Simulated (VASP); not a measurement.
# HfW (P-6m2) in VASP: single point with PBE

Aim: the single point of HfW with PBE.

All numbers are computed with VASP 6.6.1; they aren't measurements. Logs are shortened: lines on timing, memory, paths and dates and some standing lists are left out, and cuts for length are marked.

## 1. The cell of the first run

Symmetry: P-6m2, No. 187, hexagonal system. Conventional cell: a = 3.058 Å, b = 3.058 Å, c = 4.585 Å, α = 90.00°, β = 90.00°, γ = 120.00°. Hf (site symmetry -6m2) has 6 W at 2.89 Å and 6 Hf at 3.06 Å within 3.8 Å. W (site symmetry -6m2) has 6 Hf at 2.89 Å and 6 W at 3.06 Å within 3.8 Å.

## 2. Single point, PBE

Input file INCAR:

```
  PREC = Accurate
  ENCUT = 500
  EDIFF = 1E-6
  ISMEAR = 0
  SIGMA = 0.1
  LREAL = False
  LASPH = True
  NELM = 120
  ALGO = Normal
  ISIF = 2
  LWAVE = False
  LCHARG = False
  GGA = PE
  NBANDS = 19
  GGA_COMPAT = False
```

Input file KPOINTS:

```
regular mesh
0
Gamma
  6 6 4
```

Input file POSCAR:

```
HfW
1.0
    3.0576445398      0.0000000000      0.0000000000
   -1.5288222699      2.6479978473      0.0000000000
    0.0000000000      0.0000000000      4.5848108951
Hf W
1 1
Direct
    0.6666666667      0.3333333333      0.0000000000
    0.0000000000      0.0000000000      0.5000000000
```

Potentials or basis: VASP PAW PBE potentials, release 64 (Hf_pv, W_sv).

Launch:

```
$ cat potpaw_PBE.64/Hf_pv/POTCAR potpaw_PBE.64/W_sv/POTCAR > POTCAR
$ mpirun -np 1 vasp_std > vasp.out
```

OUTCAR:

```text
PREC = Accurate
   ENCUT = 500
   EDIFF = 1E-6
   ISMEAR = 0
   LREAL = False
   LASPH = True
   NELM = 120
   ISIF = 2
   GGA = PE

 ion  position               nearest neighbor table
   1  0.667  0.333  0.000-   2 2.89   2 2.89   2 2.89   2 2.89   2 2.89   2 2.89
   2  0.000  0.000  0.500-   1 2.89   1 2.89   1 2.89   1 2.89   1 2.89   1 2.89

  LATTYP: Found a hexagonal cell.
 ALAT       =     3.0576445398
 C/A-ratio  =     1.4994584346

  Lattice vectors:

 A1 = (   3.0576445398,   0.0000000000,   0.0000000000)
 A2 = (  -1.5288222699,   2.6479978473,   0.0000000000)
 A3 = (   0.0000000000,   0.0000000000,   4.5848108951)

Analysis of symmetry for initial positions (statically):
=====================================================================
 Subroutine PRICEL returns:
 Original cell was already a primitive cell.

 Routine SETGRP: Setting up the symmetry group for a
 hexagonal supercell.

 Subroutine GETGRP returns: Found 12 space group operations
 (whereof 12 operations were pure point group operations)
 out of a pool of 24 trial point group operations.

The static configuration has the point symmetry D_3h.

Analysis of symmetry for dynamics (positions and initial velocities):
=====================================================================
 Subroutine PRICEL returns:
 Original cell was already a primitive cell.

 Routine SETGRP: Setting up the symmetry group for a
 hexagonal supercell.

 Subroutine GETGRP returns: Found 12 space group operations
 (whereof 12 operations were pure point group operations)
 out of a pool of 24 trial point group operations.

The dynamic configuration has the point symmetry D_3h.

 Subroutine INISYM returns: Found 12 space group operations
 (whereof 12 operations are pure point group operations),
 and found     1 'primitive' translations

----------------------------------------------------------------------------------------

                                     Primitive cell

  volume of cell :      37.1215

  direct lattice vectors                    reciprocal lattice vectors
     3.057644540  0.000000000  0.000000000     0.327049134  0.188821906  0.000000000
    -1.528822270  2.647997847  0.000000000     0.000000000  0.377643812  0.000000000
     0.000000000  0.000000000  4.584810895     0.000000000  0.000000000  0.218111504

  length of vectors
     3.057644540  3.057644540  4.584810895     0.377643812  0.377643812  0.218111504

  position of ions in fractional coordinates (direct lattice)
     0.666666667  0.333333333  0.000000000
     0.000000000  0.000000000  0.500000000

  ion indices of the primitive-cell ions
   primitive index   ion index
                 1           1
                 2           2

----------------------------------------------------------------------------------------

 KPOINTS: regular mesh

Automatic generation of k-mesh.
 Grid dimensions read from file:
 generate k-points for:    6    6    4

 Generating k-lattice:

  Cartesian coordinates                     Fractional coordinates (reciprocal lattice)
     0.054508189  0.031470318  0.000000000     0.166666667  0.000000000  0.000000000
     0.000000000  0.062940635  0.000000000     0.000000000  0.166666667  0.000000000
     0.000000000  0.000000000  0.054527876     0.000000000  0.000000000  0.250000000

  Length of vectors
     0.062940635  0.062940635  0.054527876

  Shift w.r.t. Gamma in fractional coordinates (k-lattice)
     0.000000000  0.000000000  0.000000000

 Subroutine IBZKPT returns following result:
 ===========================================

 Found     21 irreducible k-points:

 Following reciprocal coordinates:
            Coordinates               Weight
  0.000000  0.000000  0.000000      1.000000
  0.166667  0.000000  0.000000      6.000000
  0.333333  0.000000  0.000000      6.000000
  0.500000  0.000000  0.000000      3.000000
  0.166667  0.166667  0.000000      6.000000
  0.333333  0.166667  0.000000     12.000000
[... 13 lines left out ...]
  0.333333  0.166667  0.500000     12.000000
  0.333333  0.333333  0.500000      2.000000
   k-points           NKPTS =     21   k-points in BZ     NKDIM =     21   number of bands    NBANDS=     19
   number of dos      NEDOS =    301   number of ions     NIONS =      2
   total plane-waves  NPLWV =  20736
   dimension x,y,z NGX =    24 NGY =   24 NGZ =   36
   dimension x,y,z NGXF=    48 NGYF=   48 NGZF=   72
   ions per type =               1   1
   NGX,Y,Z   is equivalent  to a cutoff of  13.05, 13.05, 13.05 a.u.
   NGXF,Y,Z  is equivalent  to a cutoff of  26.10, 26.10, 26.11 a.u.
 SYSTEM =  unknown system
   PREC   = accura    normal or accurate (medium, high low for compatibility)
   ISTART =      0    job   : 0-new  1-cont  2-samecut
   ICHARG =      2    charge: 1-file 2-atom 10-const
   ISPIN  =      1    spin polarized calculation?
   LNONCOLLINEAR =      F non collinear calculations
   LSORBIT =      F    spin-orbit coupling
   LASPH  =      T    aspherical Exc in radial PAW
   ENCUT  =  500.0 eV  36.75 Ry    6.06 a.u.   5.57  5.57  8.36*2*pi/ulx,y,z
   NELM   =    120;   NELMIN=  2; NELMDL= -5     # of ELM steps
   EDIFF  = 0.1E-05   stopping-criterion for ELM
   LREAL  =      F    real-space projection
   EDIFFG = 0.1E-04   stopping-criterion for IOM
   NSW    =      0    number of steps for IOM
   IBRION =     -1    ionic relax: 0-MD 1-quasi-New 2-CG
   NFREE  =      0    steps in history (QN), initial steepest desc. (CG)
   ISIF   =      2    stress and relaxation
   ISYM   =      2    0-nonsym 1-usesym 2-fastsym
   POTIM  = 0.5000    time-step for ionic-motion
   TEBEG  =    0.0;   TEEND  =   0.0 temperature during run
   PSTRESS=    0.0 pullay stress
   NELECT =      24.0000    total number of electrons
   NUPDOWN=      -1.0000    fix difference up-down
   EMIN   =  10.00;   EMAX   =-10.00  energy-range for DOS
   EFERMI =   0.00;   METHOD = LEGACY
   ISMEAR =     0;   SIGMA  =   0.10  broadening in eV -4-tet -1-fermi 0-gaus
   EFERMI_NEDOS =   21; number of points for ismear=-14 and -15
   IALGO  =     38    algorithm
   IMIX   =      4    mixing-type and parameters
     AMIX     =   0.40;   BMIX     =  1.00
     AMIX_MAG =   1.60;   BMIX_MAG =  1.00
  volume/ion in A,a.u.               =      18.56       125.25
  Fermi-wavevector in a.u.,A,eV,Ry     =   1.415587  2.675072 27.264531  2.003887
  Thomas-Fermi vector in A             =   2.537010
   LORBIT       =      0    0 simple, 1 ext, 2 COOP (PROOUT), +10 PAW based schemes
   GGA     = PE    functional components
   LHFCALC =     F    Hartree Fock is set to
   AEXX    =    0.0000 exact exchange contribution
   IVDW    =     0    specifies the selected vdW correction
   LEPSILON=     F    determine dielectric tensor
   LRPA    =     F    only Hartree local field effects (RPA)
 non-spin polarized calculation
 Gauss-broadening in eV      SIGMA  =   0.10
  energy-cutoff  :      500.00
  volume of cell :       37.12
 maximum number of plane-waves:      1000
 NGX is ok and might be reduce to    24

 number of electron      24.0000004 magnetization

 Free energy of the ion-electron system (eV)
  ---------------------------------------------------
  ext. energy  EPLUGINS =         0.00000000
  ---------------------------------------------------
  free energy    TOTEN  =       -21.81619861 eV

  energy without entropy =      -21.79927985  energy(sigma->0) =      -21.80773923

 E-fermi :   7.6619     XC(G=0): -12.4409

 val. band max:        7.6444171629   @ k =   0.0000   0.0000   0.2500
 cond. band min:       7.6931778497   @ k =   0.1667   0.0000   0.2500
 fundamental gap:      0.0487606868
 Fermi energy:         7.6618668220

 k-point     1 :       0.0000    0.0000    0.0000
  band No.  band energies     occupation
      1     -66.0101      2.00000
      2     -30.2420      2.00000
      3     -30.0117      2.00000
      4     -30.0117      2.00000
      5     -22.5042      2.00000
      6     -22.1794      2.00000
[... 11 lines left out ...]
     18      13.0986      0.00000
     19      13.0986      0.00000

 k-point     2 :       0.1667    0.0000    0.0000
  band No.  band energies     occupation
      1     -66.0033      2.00000
      2     -30.2189      2.00000
      3     -30.1249      2.00000
      4     -30.0391      2.00000
      5     -22.4881      2.00000
      6     -22.4125      2.00000
[... 11 lines left out ...]
     18      13.5848      0.00000
     19      15.3148      0.00000

 k-point     3 :       0.3333    0.0000    0.0000
  band No.  band energies     occupation
      1     -65.9895      2.00000
      2     -30.3458      2.00000
      3     -30.1727      2.00000
      4     -30.0935      2.00000
      5     -22.8533      2.00000
      6     -22.4553      2.00000
[... 11 lines left out ...]
     18      14.2104      0.00000
     19      17.0892      0.00000

 k-point     4 :       0.5000    0.0000    0.0000
  band No.  band energies     occupation
      1     -65.9826      2.00000
      2     -30.4538      2.00000
      3     -30.1494      2.00000
      4     -30.1205      2.00000
      5     -23.0625      2.00000
      6     -22.4385      2.00000
[... 11 lines left out ...]
     18      14.7555      0.00000
     19      16.0748      0.00000

 k-point     5 :       0.1667    0.1667    0.0000
  band No.  band energies     occupation
      1     -65.9929      2.00000
      2     -30.2703      2.00000
      3     -30.1843      2.00000
      4     -30.1016      2.00000
      5     -22.7034      2.00000
      6     -22.4635      2.00000
[... 11 lines left out ...]
     18      13.8377      0.00000
     19      17.6217      0.00000
[... 268 lines left out ...]
      2     -30.4639      2.00000
      3     -30.1597      2.00000
      4     -30.1184      2.00000
      5     -23.0318      2.00000
      6     -22.4202      2.00000
[... 11 lines left out ...]
     18      14.3168      0.00000
     19      14.7680      0.00000

 k-point    19 :       0.1667    0.1667    0.5000
  band No.  band energies     occupation
      1     -65.9930      2.00000
      2     -30.2762      2.00000
      3     -30.1783      2.00000
      4     -30.1006      2.00000
      5     -22.6858      2.00000
      6     -22.4864      2.00000
[... 11 lines left out ...]
     18      13.2953      0.00000
     19      13.3263      0.00000

 k-point    20 :       0.3333    0.1667    0.5000
  band No.  band energies     occupation
      1     -65.9826      2.00000
      2     -30.4069      2.00000
      3     -30.1782      2.00000
      4     -30.1594      2.00000
      5     -22.9283      2.00000
      6     -22.5041      2.00000
[... 11 lines left out ...]
     18      13.5353      0.00000
     19      15.5871      0.00000

 k-point    21 :       0.3333    0.3333    0.5000
  band No.  band energies     occupation
      1     -65.9791      2.00000
      2     -30.3364      2.00000
      3     -30.3198      2.00000
      4     -30.1527      2.00000
      5     -22.7994      2.00000
      6     -22.7705      2.00000
[... 11 lines left out ...]
     18      15.8636      0.00000
     19      17.8458      0.00000

------------------------ aborting loop because EDIFF is reached ----------------------------------------

  FORCE on cell =-STRESS in cart. coord.  units (eV):
  Direction    XX          YY          ZZ          XY          YZ          ZX
  --------------------------------------------------------------------------------------
  -------------------------------------------------------------------------------------
  Total        0.4946588      0.4946588      2.0709036      0.0000000      0.0000000      0.0000000
  in kB       21.3496280     21.3496280     89.3808368      0.0000000      0.0000000      0.0000000
  external PRESSURE =      44.0266976 kB  Pullay stress =       0.0000000 kB

 VOLUME and BASIS-vectors are now :
 -----------------------------------------------------------------------------
  energy-cutoff  :      500.00
  volume of cell :       37.12
      direct lattice vectors                 reciprocal lattice vectors
     3.057644540  0.000000000  0.000000000     0.327049134  0.188821906  0.000000000
    -1.528822270  2.647997847  0.000000000     0.000000000  0.377643812  0.000000000
     0.000000000  0.000000000  4.584810895     0.000000000  0.000000000  0.218111504

 POSITION                                       TOTAL-FORCE (eV/Angst)
 -----------------------------------------------------------------------------------
      1.52882      0.88267      0.00000        -0.000000      0.000000      0.000000
      0.00000      0.00000      2.29241         0.000000      0.000000      0.000000
 -----------------------------------------------------------------------------------
    total drift:                               -0.000000      0.000000      0.000000

  FREE ENERGIE OF THE ION-ELECTRON SYSTEM (eV)
  ---------------------------------------------------
  free  energy   TOTEN  =       -21.8161986071 eV

  energy  without entropy=      -21.7992798472  energy(sigma->0) =      -21.80773923
```

Wall time 8.4 s (1 thread of Intel Xeon 8481C, shared host); peak memory 0.16 GiB.

What came out:

```yaml
Free_energy: -21.8162 eV
Pressure: 4.4 GPa
Band_gap_on_the_k_mesh: zero (bands 12 and 13 overlap by 1.49 eV)
```

Levels at points of the mesh, in eV from the Fermi level:
```csv
k point,band 10,band 11,band 12,band 13,band 14,band 15
"(0.00, 0.00, 0.00)",-0.31,-0.31,1.12,1.12,1.23,1.56
"(0.50, 0.00, 0.00)",-3.15,-1.17,-0.60,0.79,1.54,3.85
"(0.00, 0.00, 0.50)",-0.90,-0.62,-0.62,0.12,0.12,0.48
"(0.50, 0.00, 0.50)",-2.12,-1.45,0.88,0.91,1.80,2.75
```

Caveat: the k points lie up to 0.40 Å⁻¹ apart, too coarse for converged energies and pressures of a metal; spin-orbit coupling is left out, which moves the levels of the heavy elements.

The gap in the log of VASP goes by the Fermi energy; the results here count the filled bands.